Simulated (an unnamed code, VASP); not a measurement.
Zr27H4CO55: VASP beside the unnamed code

```xyz
87
Lattice="10.7975 0.0000 0.0000 5.3988 9.3509 0.0000 0.0000 0.0000 22.8468" Properties=species:S:1:pos:R:3 pbc="T T T"
Zr    1.7996    1.0390    3.2347
Zr    5.3988    1.0390    3.2347
Zr    8.9979    1.0390    3.2347
Zr    3.5992    4.1560    3.2347
Zr    7.1983    4.1560    3.2347
Zr   10.7975    4.1560    3.2347
Zr    5.3988    7.2729    3.2347
Zr    8.9979    7.2729    3.2347
Zr   12.5971    7.2729    3.2347
Zr   10.7617    2.1141    6.1652
Zr    3.5919    2.0759    6.1079
Zr    7.2137    2.0864    6.1152
Zr   12.5893    5.1905    6.1035
Zr    5.4082    5.1924    6.1343
Zr    9.0110    5.1450    6.1663
Zr   14.3982    8.3217    6.1364
Zr    7.2271    8.3288    6.1322
Zr   10.7916    8.3066    6.1081
Zr    0.0053   -0.0427    9.0828
Zr    3.6105    0.0074    9.0082
Zr    7.2013   -0.0399    9.0410
Zr    1.8514    3.0834    9.0404
Zr    5.3669    3.1539    9.0359
Zr    8.8420    3.0248    9.2378
Zr    3.5202    6.1903    8.9539
Zr    7.1692    6.2601    9.0845
Zr   10.7948    6.2926    9.0388
O     1.7878    1.0311    9.8091
O     5.3883    1.0247    9.8088
O     8.9715    0.8303    9.8092
O     3.6363    4.1561    9.8154
O     7.0050    4.2418    9.8143
O    11.4048    4.5080   10.2654
O     5.5161    7.3398    9.8907
O     8.9836    7.2638    9.8104
O    12.6151    7.3069    9.8125
O    10.7975    2.0780    3.9694
O     3.5992    2.0780    3.9694
O     7.1983    2.0780    3.9694
O    12.5971    5.1950    3.9694
O     5.3988    5.1950    3.9694
O     8.9979    5.1950    3.9694
O    14.3967    8.3119    3.9694
O     7.1983    8.3119    3.9694
O    10.7975    8.3119    3.9694
O    -0.0146    0.1272    6.9582
O     3.6287    0.0190    6.8794
O     7.2077    0.0139    6.9068
O     1.7934    3.0817    6.8670
O     5.4141    3.1200    6.9025
O     8.9628    3.0956    6.7401
O     3.5513    6.2061    6.7853
O     7.2995    6.1573    6.9585
O    10.7649    6.2432    6.8646
O     1.8090    1.0149    5.3841
O     5.4003    1.0392    5.3776
O     8.9914    0.9992    5.3668
O     3.6089    4.1312    5.3840
O     7.1616    4.1706    5.3667
O    10.8173    4.1663    5.3801
O     5.4415    7.2979    5.4584
O     8.9816    7.2936    5.3856
O    12.5804    7.2953    5.3851
O    10.7292    2.3393    8.4602
O     3.5810    2.0793    8.3011
O     7.2205    2.0960    8.3562
O    12.5872    5.1890    8.2493
O     5.3267    5.2938    8.2523
O     9.1881    5.0058    8.4576
O    14.4520    8.1983    8.2517
O     7.2081    8.3174    8.2528
O    10.7852    8.2910    8.2973
O     0.0000    0.0000    2.5000
O     3.5992    0.0000    2.5000
O     7.1983    0.0000    2.5000
O     1.7996    3.1170    2.5000
O     5.3988    3.1170    2.5000
O     8.9979    3.1170    2.5000
O     3.5992    6.2340    2.5000
O     7.1983    6.2340    2.5000
O    10.7975    6.2340    2.5000
O     9.2918    3.2889   11.1632
C     8.6544    2.9395   12.3718
H    10.7482    4.1290   10.9062
H     9.2349    3.3171   13.2273
H     8.5707    1.8429   12.4589
H     7.6427    3.3774   12.4139
```

Alike in both runs: task single point; functional revPBE; dispersion D3(BJ); k mesh 1 × 1 × 1; occupations gaussian, width 0.03 eV; no spin polarisation.

```csv
,VASP,unnamed code
version,VASP 6.6.1,unnamed code
potentials or method,"VASP PAW PBE potentials, release 64 (Zr_sv, O, C, H)","scalar-relativistic, plane waves, PAW"
plane-wave cutoff (eV),520,420
valence electrons in the cell,662,662
```

|  | VASP | unnamed code | unnamed code less VASP |
| --- | --- | --- | --- |
| rms of the force components (eV/Å) | 0.174 | 0.175 | +0.0012 |

VASP's potentials were made for PBE, not for revPBE. Atom by atom the forces differ by 0.016 eV/Å (rms over components).

The k mesh is coarse, so the values compare programs but aren't converged.

How long it took:

- unnamed code: 3.9 s of wall time on 1 NVIDIA H100 GPU, with 4 threads of an AMD EPYC 7R13 (Zen 3).

Each time is that of a single run on a host shared with other jobs, which can slow it. A run may also have computed things that aren't shown. The unnamed code was a development build. These times show the scale of the cost.
